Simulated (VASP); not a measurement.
# Ga3B2As (P3m1) in VASP: a series of runs, part 2 of 2

VASP 6.6.1.

### Step 4. Single point, PBE (13.89 Å³/atom)

This run uses another cell than the first one, of 13.89 Å³/atom.

File INCAR:

```
SYSTEM = Ga3B2As
PREC = Accurate
ENCUT = 520
EDIFF = 1E-6
ISMEAR = 0
SIGMA = 0.1
LREAL = .FALSE.
LASPH = .TRUE.
NELM = 100
ALGO = Normal
ISIF = 2
LWAVE = .FALSE.
LCHARG = .FALSE.
GGA = PE
NBANDS = 34
```

File KPOINTS:

```
regular mesh
0
G
  12 12 4
  0 0 0
```

File POSCAR:

```
Ga3B2As
1.0
    3.0132234586      0.0000000000      0.0000000000
   -1.5066117293      2.6095280624      0.0000000000
    0.0000000000      0.0000000000     10.6000799003
Ga B As
3 2 1
Direct
    0.3333333333      0.6666666667      0.6075903126
    0.0000000000      0.0000000000      0.1466679140
    0.0000000000      0.0000000000      0.8178845711
    0.3333333333      0.6666666667      0.9816535450
    0.6666666667      0.3333333333      0.9853468714
    0.3333333333      0.6666666667      0.3558567861
```

Potentials or basis: VASP PAW PBE potentials, release 64 (Ga_d, B, As).

Command:

```
$ cat potpaw_PBE.64/Ga_d/POTCAR potpaw_PBE.64/B/POTCAR potpaw_PBE.64/As/POTCAR > POTCAR
$ mpirun -np 1 vasp_std > vasp.out
```

OUTCAR:

```text
SYSTEM = Ga3B2As
   PREC = Accurate
   ENCUT = 520
   EDIFF = 1E-6
   ISMEAR = 0
   LREAL = .FALSE.
   LASPH = .TRUE.
   NELM = 100
   ISIF = 2
   GGA = PE

 ion  position               nearest neighbor table
   1  0.333  0.667  0.608-   6 2.67   3 2.83   3 2.83   3 2.83
   2  0.000  0.000  0.147-   5 2.44   5 2.44   5 2.44   4 2.47   4 2.47   4 2.47   6 2.82   6 2.82
                             6 2.82
   3  0.000  0.000  0.818-   4 2.46   4 2.46   4 2.46   5 2.49   5 2.49   5 2.49   1 2.83   1 2.83
                             1 2.83
   4  0.333  0.667  0.982-   5 1.74   5 1.74   5 1.74   3 2.46   3 2.46   3 2.46   2 2.47   2 2.47
                             2 2.47
   5  0.667  0.333  0.985-   4 1.74   4 1.74   4 1.74   2 2.44   2 2.44   2 2.44   3 2.49   3 2.49
                             3 2.49
   6  0.333  0.667  0.356-   1 2.67   2 2.82   2 2.82   2 2.82

  LATTYP: Found a hexagonal cell.
 ALAT       =     3.0132234586
 C/A-ratio  =     3.5178539016

  Lattice vectors:

 A1 = (   3.0132234586,   0.0000000000,   0.0000000000)
 A2 = (  -1.5066117293,   2.6095280624,   0.0000000000)
 A3 = (   0.0000000000,   0.0000000000,  10.6000799003)

Analysis of symmetry for initial positions (statically):
[... 188 lines left out ...]

 k-point     1 :       0.0000    0.0000    0.0000
  band No.  band energies     occupation
      1      -8.5642      2.00000
      2      -8.4934      2.00000
      3      -8.4934      2.00000
      4      -8.4718      2.00000
      5      -8.4343      2.00000
      6      -8.4343      2.00000
[... 877 lines left out ...]
     33      14.4754      0.00000
     34      15.1437      0.00000

 [... further k-points ...]

------------------------ aborting loop because EDIFF is reached ----------------------------------------

  FORCE on cell =-STRESS in cart. coord.  units (eV):
  Direction    XX          YY          ZZ          XY          YZ          ZX
  --------------------------------------------------------------------------------------
  -------------------------------------------------------------------------------------
  Total        2.8883509      2.8883509      2.9321572     -0.0000000      0.0000000      0.0000000
  in kB       55.5211034     55.5211034     56.3631654     -0.0000000      0.0000000      0.0000000
  external PRESSURE =      55.8017907 kB  Pullay stress =       0.0000000 kB

 VOLUME and BASIS-vectors are now :
 -----------------------------------------------------------------------------
  energy-cutoff  :      520.00
  volume of cell :       83.35
      direct lattice vectors                 reciprocal lattice vectors
     3.013223459  0.000000000  0.000000000     0.331870508  0.191605527  0.000000000
    -1.506611729  2.609528062  0.000000000     0.000000000  0.383211054  0.000000000
     0.000000000  0.000000000 10.600079900     0.000000000  0.000000000  0.094338912

 POSITION                                       TOTAL-FORCE (eV/Angst)
 -----------------------------------------------------------------------------------
     -0.00000      1.73969      6.44051         0.000000     -0.000000      0.000570
      0.00000      0.00000      1.55469        -0.000000      0.000000      0.005249
      0.00000      0.00000      8.66964         0.000000     -0.000000     -0.010588
     -0.00000      1.73969     10.40561        -0.000000     -0.000000      0.000019
      1.50661      0.86984     10.44476         0.000000     -0.000000     -0.000483
     -0.00000      1.73969      3.77211         0.000000     -0.000000      0.005232
 -----------------------------------------------------------------------------------
    total drift:                                0.000000      0.000000      0.001115

  FREE ENERGIE OF THE ION-ELECTRON SYSTEM (eV)
  ---------------------------------------------------
  free  energy   TOTEN  =       -25.1729253748 eV

  energy  without entropy=      -25.1651388376  energy(sigma->0) =      -25.16903211
```

Wall time 90 s (1 thread of Intel Xeon 6975P-C (Granite Rapids), shared host); peak memory 0.31 GiB.

What came out:

| Item | Value |
| --- | --- |
| Free energy | -25.1729 eV |
| Pressure | 5.6 GPa |
| Largest force | 0.011 eV/Å |
| Band gap on the k mesh | zero (bands 25 and 26 overlap by 6.03 eV) |

Forces in eV/Å, atoms in the order of the input:
```
Ga   0.000  0.000  0.001
Ga   0.000  0.000  0.005
Ga   0.000  0.000 -0.011
B    0.000  0.000  0.000
B    0.000  0.000  0.000
As   0.000  0.000  0.005
```

Levels at points of the mesh, in eV from the Fermi level:
```tsv
k point	band 22	band 23	band 24	band 25	band 26	band 27	band 28	band 29
(0.00, 0.00, 0.00)	-0.55	-0.17	-0.17	4.60	4.60	5.34	5.34	6.13
(0.50, 0.00, 0.00)	-3.21	-3.08	-2.76	-2.25	-0.62	1.70	2.80	3.01
(0.00, 0.00, 0.50)	-0.17	-0.17	2.17	3.44	4.61	4.61	5.32	5.32
(0.50, 0.00, 0.50)	-4.28	-3.19	-3.08	-0.69	0.21	0.76	1.68	2.06
```

Caveat: the cell stands under pressure.

### Step 5. Single point, PBE

File INCAR:

```
ALGO = Normal
EDIFF = 1E-6
ENCUT = 520
GGA = PE
ISIF = 2
ISMEAR = 0
LASPH = True
LCHARG = True
LELF = True
LREAL = False
LVHAR = True
LWAVE = False
NBANDS = 34
NELM = 80
PREC = Accurate
SIGMA = 0.1
```

File KPOINTS:

```
k-points
0
Gamma
  12 12 4
```

File POSCAR:

```
Ga3B2As
1.0
    3.0663321488      0.0000000000      0.0000000000
   -1.5331660744      2.6555215373      0.0000000000
    0.0000000000      0.0000000000     10.8894406502
Ga B As
3 2 1
Direct
    0.3333333333      0.6666666667      0.6055549883
    0.0000000000      0.0000000000      0.1462316400
    0.0000000000      0.0000000000      0.8217787421
    0.3333333333      0.6666666667      0.9837515710
    0.6666666667      0.3333333333      0.9881597489
    0.3333333333      0.6666666667      0.3495233097
```

Potentials or basis: VASP PAW PBE potentials, release 64 (Ga_d, B, As).

Command:

```
$ cat potpaw_PBE.64/Ga_d/POTCAR potpaw_PBE.64/B/POTCAR potpaw_PBE.64/As/POTCAR > POTCAR
$ mpirun -np 1 vasp_std > vasp.out
```

OUTCAR:

```text
EDIFF = 1E-6
   ENCUT = 520
   GGA = PE
   ISIF = 2
   ISMEAR = 0
   LASPH = True
   LREAL = False
   NELM = 80
   PREC = Accurate

 ion  position               nearest neighbor table
   1  0.333  0.667  0.606-   6 2.79
   2  0.000  0.000  0.146-   5 2.47   5 2.47   5 2.47   4 2.50   4 2.50   4 2.50   6 2.83   6 2.83
                             6 2.83
   3  0.000  0.000  0.822-   4 2.50   4 2.50   4 2.50   5 2.53   5 2.53   5 2.53
   4  0.333  0.667  0.984-   5 1.77   5 1.77   5 1.77   3 2.50   3 2.50   3 2.50   2 2.50   2 2.50
                             2 2.50
   5  0.667  0.333  0.988-   4 1.77   4 1.77   4 1.77   2 2.47   2 2.47   2 2.47   3 2.53   3 2.53
                             3 2.53
   6  0.333  0.667  0.350-   1 2.79   2 2.83   2 2.83   2 2.83

  LATTYP: Found a hexagonal cell.
 ALAT       =     3.0663321488
 C/A-ratio  =     3.5512919416

  Lattice vectors:

 A1 = (   3.0663321488,   0.0000000000,   0.0000000000)
 A2 = (  -1.5331660744,   2.6555215373,   0.0000000000)
 A3 = (   0.0000000000,   0.0000000000,  10.8894406502)

Analysis of symmetry for initial positions (statically):
=====================================================================
 Subroutine PRICEL returns:
 Original cell was already a primitive cell.

 Routine SETGRP: Setting up the symmetry group for a
 hexagonal supercell.

 Subroutine GETGRP returns: Found  6 space group operations
 (whereof  6 operations were pure point group operations)
 out of a pool of 24 trial point group operations.

The static configuration has the point symmetry C_3v.

Analysis of symmetry for dynamics (positions and initial velocities):
=====================================================================
 Subroutine PRICEL returns:
 Original cell was already a primitive cell.

 Routine SETGRP: Setting up the symmetry group for a
 hexagonal supercell.

 Subroutine GETGRP returns: Found  6 space group operations
 (whereof  6 operations were pure point group operations)
 out of a pool of 24 trial point group operations.

The dynamic configuration has the point symmetry C_3v.

 Subroutine INISYM returns: Found  6 space group operations
 (whereof  6 operations are pure point group operations),
 and found     1 'primitive' translations

----------------------------------------------------------------------------------------

                                     Primitive cell

  volume of cell :      88.6696

  direct lattice vectors                    reciprocal lattice vectors
     3.066332149  0.000000000  0.000000000     0.326122531  0.188286931  0.000000000
    -1.533166074  2.655521537  0.000000000     0.000000000  0.376573862  0.000000000
     0.000000000  0.000000000 10.889440650     0.000000000  0.000000000  0.091832081

  length of vectors
     3.066332149  3.066332149 10.889440650     0.376573862  0.376573862  0.091832081

  position of ions in fractional coordinates (direct lattice)
     0.333333333  0.666666667  0.605554988
     0.000000000  0.000000000  0.146231640
     0.000000000  0.000000000  0.821778742
     0.333333333  0.666666667  0.983751571
[... 36 lines left out ...]
 Found     69 irreducible k-points:

 Following reciprocal coordinates:
            Coordinates               Weight
  0.000000  0.000000  0.000000      1.000000
  0.083333  0.000000  0.000000      6.000000
  0.166667 -0.000000  0.000000      6.000000
  0.250000  0.000000  0.000000      6.000000
  0.333333  0.000000  0.000000      6.000000
  0.416667 -0.000000  0.000000      6.000000
[... 16 lines left out ...]
  0.166667 -0.000000  0.250000      6.000000
  0.000000  0.166667  0.250000      6.000000
 [... further k-points ...]
   k-points           NKPTS =     69   k-points in BZ     NKDIM =     69   number of bands    NBANDS=     34
   number of dos      NEDOS =    301   number of ions     NIONS =      6
   total plane-waves  NPLWV =  48384
   dimension x,y,z NGX =    24 NGY =   24 NGZ =   84
   dimension x,y,z NGXF=    48 NGYF=   48 NGZF=  168
   ions per type =               3   2   1
   NGX,Y,Z   is equivalent  to a cutoff of  13.01, 13.01, 12.82 a.u.
   NGXF,Y,Z  is equivalent  to a cutoff of  26.02, 26.02, 25.65 a.u.
 SYSTEM =  unknown system
   PREC   = accura    normal or accurate (medium, high low for compatibility)
   ISTART =      0    job   : 0-new  1-cont  2-samecut
   ICHARG =      2    charge: 1-file 2-atom 10-const
   ISPIN  =      1    spin polarized calculation?
   LNONCOLLINEAR =      F non collinear calculations
   LSORBIT =      F    spin-orbit coupling
   LASPH  =      T    aspherical Exc in radial PAW
   ENCUT  =  520.0 eV  38.22 Ry    6.18 a.u.   5.70  5.70 20.25*2*pi/ulx,y,z
   NELM   =     80;   NELMIN=  2; NELMDL= -5     # of ELM steps
   EDIFF  = 0.1E-05   stopping-criterion for ELM
   LREAL  =      F    real-space projection
   EDIFFG = 0.1E-04   stopping-criterion for IOM
   NSW    =      0    number of steps for IOM
   IBRION =     -1    ionic relax: 0-MD 1-quasi-New 2-CG
   NFREE  =      0    steps in history (QN), initial steepest desc. (CG)
   ISIF   =      2    stress and relaxation
   ISYM   =      2    0-nonsym 1-usesym 2-fastsym
   POTIM  = 0.5000    time-step for ionic-motion
   TEBEG  =    0.0;   TEEND  =   0.0 temperature during run
   PSTRESS=    0.0 pullay stress
   NELECT =      50.0000    total number of electrons
   NUPDOWN=      -1.0000    fix difference up-down
   EMIN   =  10.00;   EMAX   =-10.00  energy-range for DOS
   EFERMI =   0.00;   METHOD = LEGACY
   ISMEAR =     0;   SIGMA  =   0.10  broadening in eV -4-tet -1-fermi 0-gaus
   EFERMI_NEDOS =   21; number of points for ismear=-14 and -15
   IALGO  =     38    algorithm
   IMIX   =      4    mixing-type and parameters
     AMIX     =   0.40;   BMIX     =  1.00
     AMIX_MAG =   1.60;   BMIX_MAG =  1.00
  volume/ion in A,a.u.               =      14.78        99.73
  Fermi-wavevector in a.u.,A,eV,Ry     =   1.352508  2.555870 24.888851  1.829279
  Thomas-Fermi vector in A             =   2.479841
   LORBIT       =      0    0 simple, 1 ext, 2 COOP (PROOUT), +10 PAW based schemes
   GGA     = PE    functional components
   LHFCALC =     F    Hartree Fock is set to
   AEXX    =    0.0000 exact exchange contribution
   IVDW    =     0    specifies the selected vdW correction
   LEPSILON=     F    determine dielectric tensor
   LRPA    =     F    only Hartree local field effects (RPA)
 non-spin polarized calculation
 Gauss-broadening in eV      SIGMA  =   0.10
  energy-cutoff  :      520.00
  volume of cell :       88.67
 maximum number of plane-waves:      2416
 NGX is ok and might be reduce to    24
   NGX = 11   NGY = 11   NGZ = 41

 number of electron      49.9999983 magnetization

 Free energy of the ion-electron system (eV)
  ---------------------------------------------------
  ext. energy  EPLUGINS =         0.00000000
  ---------------------------------------------------
  free energy    TOTEN  =       -25.26146026 eV

  energy without entropy =      -25.25533058  energy(sigma->0) =      -25.25839542

 E-fermi :   6.0408     XC(G=0): -11.1414

 val. band max:        6.0023623184   @ k =  -0.1667   0.4167   0.2500
 cond. band min:       6.0992954628   @ k =   0.5000   0.0000   0.5000
 fundamental gap:      0.0969331444
 Fermi energy:         6.0407959149

 k-point     1 :       0.0000    0.0000    0.0000
  band No.  band energies     occupation
      1      -9.1238      2.00000
      2      -9.0796      2.00000
      3      -9.0796      2.00000
      4      -9.0034      2.00000
      5      -8.9778      2.00000
      6      -8.9778      2.00000
[... 877 lines left out ...]
     33      13.6254      0.00000
     34      14.1092      0.00000

 [... further k-points ...]

------------------------ aborting loop because EDIFF is reached ----------------------------------------

  FORCE on cell =-STRESS in cart. coord.  units (eV):
  Direction    XX          YY          ZZ          XY          YZ          ZX
  --------------------------------------------------------------------------------------
  -------------------------------------------------------------------------------------
  Total        0.0495938      0.0495938      0.0745206      0.0000000      0.0000000      0.0000000
  in kB        0.8961144      0.8961144      1.3465193      0.0000000      0.0000000      0.0000000
  external PRESSURE =       1.0462494 kB  Pullay stress =       0.0000000 kB

 VOLUME and BASIS-vectors are now :
 -----------------------------------------------------------------------------
  energy-cutoff  :      520.00
  volume of cell :       88.67
      direct lattice vectors                 reciprocal lattice vectors
     3.066332149  0.000000000  0.000000000     0.326122531  0.188286931  0.000000000
    -1.533166074  2.655521537  0.000000000     0.000000000  0.376573862  0.000000000
     0.000000000  0.000000000 10.889440650     0.000000000  0.000000000  0.091832081

 POSITION                                       TOTAL-FORCE (eV/Angst)
 -----------------------------------------------------------------------------------
     -0.00000      1.77035      6.59416         0.000000     -0.000000     -0.000679
      0.00000      0.00000      1.59238         0.000000     -0.000000      0.005498
      0.00000      0.00000      8.94871        -0.000000     -0.000000     -0.007511
     -0.00000      1.77035     10.71250         0.000000      0.000000     -0.000537
      1.53317      0.88517     10.76051         0.000000     -0.000000     -0.000739
     -0.00000      1.77035      3.80611         0.000000      0.000000      0.003968
 -----------------------------------------------------------------------------------
    total drift:                                0.000000     -0.000000      0.000689

  FREE ENERGIE OF THE ION-ELECTRON SYSTEM (eV)
  ---------------------------------------------------
  free  energy   TOTEN  =       -25.2614602580 eV

  energy  without entropy=      -25.2553305759  energy(sigma->0) =      -25.25839542
```

Run time: 89 s. Hardware: 1 thread of Intel Xeon 6975P-C (Granite Rapids), shared host; peak memory 0.33 GiB.

Results:

```yaml
Free_energy: -25.2615 eV
Pressure: 0.1 GPa
Largest_force: 0.008 eV/Å
Band_gap_on_the_k_mesh: zero (bands 25 and 26 overlap by 5.62 eV)
```

Forces on the atoms (eV/Å):
```
Ga   0.000  0.000 -0.001
Ga   0.000  0.000  0.005
Ga   0.000  0.000 -0.008
B    0.000  0.000 -0.001
B    0.000  0.000 -0.001
As   0.000  0.000  0.004
```

### Step 6. The runs side by side

```csv
task,cell,k mesh,cutoff (eV),smearing,gap on the mesh (eV),pressure (GPa),largest force (eV/Å)
single point,"a = 3.037, b = 3.037, c = 11.110 Å, angles 90.0, 90.0, 120.0°, 6 atoms, atomic positions A",6 × 6 × 2,520,gaussian 0.2 eV,none,0.3,0.05
relaxation of cell and atoms,"relaxed from a = 3.100, b = 3.100, c = 10.900 Å, angles 90.0, 90.0, 120.0°, 6 atoms, atomic positions B",6 × 6 × 2,600,gaussian 0.2 eV,none,0.2,0.07
single point,"a = 3.013, b = 3.013, c = 10.600 Å, angles 90.0, 90.0, 120.0°, 6 atoms, atomic positions C",12 × 12 × 4,520,gaussian 0.1 eV,none,5.6,0.01
single point,"a = 3.066, b = 3.066, c = 10.889 Å, angles 90.0, 90.0, 120.0°, 6 atoms, atomic positions D",12 × 12 × 4,520,gaussian 0.1 eV,none,0.1,0.01
```

Alike in all rows: level PBE; potentials or basis VASP PAW PBE potentials, release 64 (Ga_d, B, As); no spin polarisation.

Caveats: some runs use coarse meshes; the relaxation stopped at a loose force limit of 0.08 eV/Å, so its end isn't a converged minimum (at least some runs); the cell stands under pressure (at least some runs).

Total energies depend on the potentials used, so only differences within one code and one set of settings carry meaning.

The gap in the log of VASP goes by the Fermi energy; the results here count the filled bands.